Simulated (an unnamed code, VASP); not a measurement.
**Ag: VASP beside the unnamed code**

File INCAR:

```
SYSTEM = Ag
PREC = Accurate ; ENCUT = 520
EDIFF = 1E-6 ; ISMEAR = 0
SIGMA = 0.15 ; LREAL = .FALSE.
LASPH = .TRUE. ; NELM = 80
ALGO = Fast ; ISIF = 2
LWAVE = .FALSE. ; LCHARG = .FALSE.
GGA = PS ; NBANDS = 18
```

Contents of KPOINTS:

```
Automatic mesh
0
G
  24 24 14
  0 0 0
```

The input POSCAR:

```
Ag
1.0
    2.7523801617      0.0000000000      0.0000000000
   -1.3761900808      2.3836311409      0.0000000000
    0.0000000000      0.0000000000      4.3154577346
Ag
2
Direct
    0.3333333333      0.6666666667      0.2500000000
    0.6666666667      0.3333333333      0.7500000000
```

Input for the unnamed code:

```yaml
crystal:
  lattice:
    - [2.7523801617, 0.0, 0.0]
    - [-1.3761900808, 2.3836311409, 0.0]
    - [0.0, 0.0, 4.3154577346]
  atoms:
    - { symbol: Ag, position: [0.3333333333, 0.6666666667, 0.25] }
    - { symbol: Ag, position: [0.6666666667, 0.3333333333, 0.75] }
basis:
  ecutwfc: 420
kpoints:
  mp_grid: { grid: [24, 24, 14] }
hamiltonian:
  xc: pbesol
scf:
  occupations: { method: gaussian, width: 0.15 }
output:
  forces: true
  stress: true
  eigenvalues: true
```

Change from the starting cell: strain -0.040 along x and y, -0.080 along z, atoms carried along.

Alike in both runs: task single point; functional PBEsol; k mesh 24 × 24 × 14; occupations gaussian, width 0.15 eV; no spin polarisation.

|  | VASP | unnamed code |
| --- | --- | --- |
| version | VASP 6.6.1 | unnamed code |
| potentials or method | VASP PAW PBE potentials, release 64 (Ag) | scalar-relativistic, plane waves, PAW |
| plane-wave cutoff (eV) | 520 | 420 |
| valence electrons in the cell | 22 | 38 |

VASP gave:

| Property | Result |
| --- | --- |
| gap on the k mesh at the Fermi level (eV) | none |
| pressure (GPa) | 30.8 |
| traceless stress, the component that is largest in VASP (GPa) | 7.01 |

What did the unnamed code give for the same quantities?

gap on the k mesh at the Fermi level (eV): none; pressure (GPa): 31.3; traceless stress, the component that is largest in VASP (GPa): 7.07.

VASP's potentials were made for PBE, not for PBEsol. A gap of «none» marks a metal or a gap that the smearing closes. Both programs put the cell under a high pressure, so it lies far from rest at this level. With one functional, cell and mesh, what is left measures potentials, basis and numerics. VASP's potentials hold 22 valence electrons a cell and the unnamed code's 38, so a difference there can come from the potentials and not from the codes.

Run times:

- unnamed code: 6.2 s of wall time on 2 threads of an Arm Neoverse V1, started by `dft run input.yaml --threads 2 --pin off --max-ram 5120MiB --backend cpu --events-out ev --progress --plain --runs-dir out`.

Each run was timed once on a host shared with other jobs, which can slow it. A time includes anything else that the run computed. The unnamed code was a development build.
